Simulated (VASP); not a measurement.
# CrCuO2 (R3m) in VASP: single point with PBE

Aim: the single point of CrCuO2 with PBE.

Program: VASP 6.6.1. These are calculated values, not measurements. Logs are shortened: lines on timing, memory, paths and dates and some standing lists are left out, and cuts for length are marked.

**1. The cell of the first run**

It takes space group R3m (No. 160, trigonal). The conventional cell has a = 3.013 Å, b = 3.013 Å, c = 17.109 Å, α = 90.00°, β = 90.00°, γ = 120.00°. Cr (site symmetry 3m) has 6 O at 2.00 to 2.05 Å within 2.7 Å. Cu (site symmetry 3m) has 2 O at 1.78 to 1.86 Å within 2.4 Å. O (site symmetry 3m) has 1 Cu at 1.86 Å and 3 Cr at 2.00 Å within 2.5 Å. Within 2.4 Å of O (site symmetry 3m) lie 1 Cu at 1.78 Å and 3 Cr at 2.05 Å.

**2. Single point, PBE, non-collinear spin, typed start, spin-orbit coupling (atom 4 (O) moved 0.08 Å along z)**

INCAR

```
SYSTEM = CrCuO2
PREC = Accurate
ENCUT = 600
EDIFF = 1E-6
ISMEAR = 0
SIGMA = 0.05
LREAL = .False.
LASPH = .True.
NELM = 200
ALGO = Normal
ISIF = 2
LWAVE = .False.
LCHARG = .False.
LNONCOLLINEAR = .True.
MAGMOM = 0 0 2.87 0 0 0.05 0 0 0 0 0 0
LORBIT = 11
LSORBIT = .True.
GGA_COMPAT = .False.
LORBMOM = .True.
LMAXMIX = 4
GGA = PE
NBANDS = 49
KPAR = 4
```

KPOINTS

```
Automatic mesh
0
Gamma
  10 10 10
  0 0 0
```

POSCAR

```
CrCuO2
1.0
    1.5063689681      0.8697025294      5.7029938412
   -1.5063689681      0.8697025294      5.7029938412
    0.0000000000     -1.7394050583      5.7029938413
Cr Cu O
1 1 2
Direct
    0.5000000000      0.5000000000      0.5000000000
    0.0000000000      0.0000000000      0.0000000000
    0.1084413019      0.1084413019      0.1084413019
    0.8962346047      0.8962346047      0.8962346047
```

Potentials or basis: VASP PAW PBE potentials, release 64 (Cr_pv, Cu, O).

Run with:

```sh
cat potpaw_PBE.64/Cr_pv/POTCAR potpaw_PBE.64/Cu/POTCAR potpaw_PBE.64/O/POTCAR > POTCAR
mpirun -np 4 vasp_ncl > vasp.out
```

OUTCAR:

```text
SYSTEM = CrCuO2
   PREC = Accurate
   ENCUT = 600
   EDIFF = 1E-6
   ISMEAR = 0
   LREAL = .False.
   LASPH = .True.
   NELM = 200
   ISIF = 2
   LNONCOLLINEAR = .True.
   LORBIT = 11
   LSORBIT = .True.
   GGA = PE

 ion  position               nearest neighbor table
   1  0.500  0.500  0.500-   3 2.00   3 2.00   3 2.00   4 2.05   4 2.05   4 2.05
   2  0.000  0.000  0.000-   4 1.78   3 1.86
   3  0.108  0.108  0.108-   2 1.86   1 2.00   1 2.00   1 2.00
   4  0.896  0.896  0.896-   2 1.78   1 2.05   1 2.05   1 2.05

  LATTYP: Found a trigonal (rhomboedric) cell.
 ALAT       =     5.9623542926
 COS(alpha) =     0.8723393185

  Lattice vectors:

 A1 = (   1.5063689681,   0.8697025294,   5.7029938412)
 A2 = (  -1.5063689681,   0.8697025294,   5.7029938412)
 A3 = (   0.0000000000,  -1.7394050583,   5.7029938413)

Analysis of symmetry for initial positions (statically):
=====================================================================
 Subroutine PRICEL returns:
 Original cell was already a primitive cell.

 Routine SETGRP: Setting up the symmetry group for a
 trigonal (rhombohedral) supercell.

 Subroutine GETGRP returns: Found  6 space group operations
 (whereof  6 operations were pure point group operations)
 out of a pool of 12 trial point group operations.

The static configuration has the point symmetry C_3v.

Analysis of symmetry for dynamics (positions and initial velocities):
=====================================================================
 Subroutine PRICEL returns:
 Original cell was already a primitive cell.

 Routine SETGRP: Setting up the symmetry group for a
 trigonal (rhombohedral) supercell.

 Subroutine GETGRP returns: Found  6 space group operations
 (whereof  6 operations were pure point group operations)
 out of a pool of 12 trial point group operations.

The dynamic configuration has the point symmetry C_3v.

Analysis of structural, dynamic, and magnetic symmetry:
=====================================================================
 Subroutine PRICEL returns:
 Original cell was already a primitive cell.

 Routine SETGRP: Setting up the symmetry group for a
 trigonal (rhombohedral) supercell.

 Subroutine GETGRP returns: Found  3 space group operations
 (whereof  3 operations were pure point group operations)
 out of a pool of 12 trial point group operations.

The overall configuration has the point symmetry C_3 .

 Subroutine INISYM returns: Found  3 space group operations
 (whereof  3 operations are pure point group operations),
 and found     1 'primitive' translations

----------------------------------------------------------------------------------------

                                     Primitive cell

[... 1383 lines left out ...]
  ---------------------------------------------------
  free  energy   TOTEN  =       -28.8473173498 eV

  energy  without entropy=      -28.8473173498  energy(sigma->0) =      -28.84731735

 orbital moment (x)

 # of ion     p       d       tot
 ----------------------------------------
  1        -0.000  -0.000  -0.000
  2         0.000  -0.000  -0.000
  3        -0.000   0.000  -0.000
  4         0.000   0.000   0.000
 ----------------------------------------
            0.000  -0.000  -0.000

 orbital moment (y)

 # of ion     p       d       tot
 ----------------------------------------
  1        -0.000  -0.000  -0.000
  2         0.000  -0.000  -0.000
  3         0.000   0.000   0.000
  4         0.000   0.000   0.000
 ----------------------------------------
            0.000  -0.000  -0.000

 orbital moment (z)

 # of ion     p       d       tot
 ----------------------------------------
  1        -0.000  -0.030  -0.030
  2         0.000  -0.000  -0.000
  3         0.001   0.000   0.001
  4         0.001   0.000   0.001
 ----------------------------------------
            0.002  -0.030  -0.027

 Spin-Orbit-Coupling matrix elements

 Ion:    1  E_soc:     -0.0211570
 l=   1
     0.0000000    -0.0029551    -0.0029485
    -0.0029551     0.0000000    -0.0029551
    -0.0029485    -0.0029551     0.0000000
 l=   2
     0.0000000    -0.0000962     0.0000000    -0.0000962    -0.0003468
    -0.0000962     0.0000000    -0.0004210    -0.0001462    -0.0000962
     0.0000000    -0.0004210     0.0000000    -0.0004210     0.0000000
    -0.0000962    -0.0001462    -0.0004210     0.0000000    -0.0000962
    -0.0003468    -0.0000962     0.0000000    -0.0000962     0.0000000
 l=   3
     0.0000000     0.0000000     0.0000000     0.0000000     0.0000000     0.0000000     0.0000000
     0.0000000     0.0000000     0.0000000     0.0000000     0.0000000     0.0000000     0.0000000
     0.0000000     0.0000000     0.0000000     0.0000000     0.0000000     0.0000000     0.0000000
     0.0000000     0.0000000     0.0000000     0.0000000     0.0000000     0.0000000     0.0000000
[... 49 lines left out ...]
 l=   2
     0.0000000     0.0000000     0.0000000     0.0000000     0.0000000
     0.0000000     0.0000000     0.0000000     0.0000000     0.0000000
     0.0000000     0.0000000     0.0000000     0.0000000     0.0000000
     0.0000000     0.0000000     0.0000000     0.0000000     0.0000000
     0.0000000     0.0000000     0.0000000     0.0000000     0.0000000
 l=   3
     0.0000000     0.0000000     0.0000000     0.0000000     0.0000000     0.0000000     0.0000000
     0.0000000     0.0000000     0.0000000     0.0000000     0.0000000     0.0000000     0.0000000
     0.0000000     0.0000000     0.0000000     0.0000000     0.0000000     0.0000000     0.0000000
     0.0000000     0.0000000     0.0000000     0.0000000     0.0000000     0.0000000     0.0000000
     0.0000000     0.0000000     0.0000000     0.0000000     0.0000000     0.0000000     0.0000000
     0.0000000     0.0000000     0.0000000     0.0000000     0.0000000     0.0000000     0.0000000
     0.0000000     0.0000000     0.0000000     0.0000000     0.0000000     0.0000000     0.0000000

 total charge

# of ion       s       p       d       tot
------------------------------------------
    1        0.279   6.312   4.052  10.642
    2        0.446   0.340   9.220  10.007
    3        1.549   3.491   0.000   5.040
    4        1.549   3.490   0.000   5.038
--------------------------------------------------
tot          3.823  13.632  13.272  30.727

 magnetization (x)

# of ion       s       p       d       tot
------------------------------------------
    1        0.000   0.000   0.000   0.000
    2        0.000   0.000   0.000   0.000
    3        0.000   0.000   0.000   0.000
    4        0.000   0.000   0.000   0.000
--------------------------------------------------
tot          0.000   0.000   0.000   0.000

 magnetization (y)

# of ion       s       p       d       tot
------------------------------------------
    1        0.000   0.000   0.000   0.000
    2        0.000   0.000  -0.000   0.000
    3       -0.000  -0.000   0.000  -0.000
    4       -0.000  -0.000   0.000  -0.000
--------------------------------------------------
tot          0.000   0.000   0.000   0.000

 magnetization (z)

# of ion       s       p       d       tot
------------------------------------------
    1        0.029   0.025   2.799   2.853
    2        0.017   0.008  -0.004   0.021
    3       -0.001  -0.008   0.000  -0.010
    4       -0.001  -0.007   0.000  -0.008
--------------------------------------------------
tot          0.044   0.017   2.795   2.856
```

OSZICAR:

```text
N       E                     dE             d eps       ncg     rms          rms(c)
DAV:   1     0.466004508061E+03    0.46600E+03   -0.19060E+04 34801   0.217E+03
DAV:   2     0.385491530513E+02   -0.42746E+03   -0.39700E+03 34375   0.536E+02
DAV:   3    -0.300569042683E+02   -0.68606E+02   -0.63758E+02 38624   0.217E+02
[... 16 lines left out ...]
DAV:  20    -0.288473201777E+02    0.31280E-05   -0.10484E-04 37200   0.759E-02    0.494E-03
DAV:  21    -0.288473180728E+02    0.21048E-05   -0.23838E-05 38592   0.421E-02    0.317E-03
DAV:  22    -0.288473174620E+02    0.61086E-06   -0.20101E-05 37701   0.363E-02    0.200E-03
DAV:  23    -0.288473175258E+02   -0.63811E-07   -0.13711E-05 37744   0.298E-02    0.222E-03
DAV:  24    -0.288473173498E+02    0.17604E-06   -0.90844E-06 38508   0.259E-02
   1 F= -.28847317E+02 E0= -.28847317E+02  d E =-.255414E-21  mag=    -0.0000     0.0000     2.9994
```

stdout:

```text
POSCAR found type information on POSCAR CrCuO
 POSCAR found :  3 types and       4 ions
 scaLAPACK will be used
 LDA part: xc-table for (Slater+PW92), standard interpolation
 POSCAR, INCAR and KPOINTS ok, starting setup
 FFT: planning ... GRIDC
 FFT: planning ... GRID_SOFT
 FFT: planning ... GRID
 WAVECAR not read
 entering main loop
```

Wall time 25 min (4 MPI ranks of Intel Xeon 6975P-C (Granite Rapids), shared host); peak memory 1.7 GiB.

What came out:

| Property | Result |
| --- | --- |
| Free energy | -28.8473 eV |
| Pressure | 0.5 GPa |
| Largest force | 2.008 eV/Å |
| Net moment | 3.00 μB per cell |
| Valence electrons inside the program's atomic spheres | Cr 10.64; Cu 10.01; O 5.04 |

Forces on the atoms (eV/Å):
```
Cr   0.000  0.000  0.647
Cu   0.000  0.000  1.082
O    0.000  0.000  0.279
O    0.000  0.000 -2.008
```

Moments on the atoms (μB; x, y, z):
```
Cr   0.00  0.00  2.85
Cu   0.00  0.00  0.02
O    0.00  0.00 -0.01
O    0.00  0.00 -0.01
```

Caveat: the cell differs from its parent crystal (atom 4 (O) moved 0.08 Å along z); forces of over 1 eV/Å act on the atoms, so gaps and moduli don't describe the material at rest.
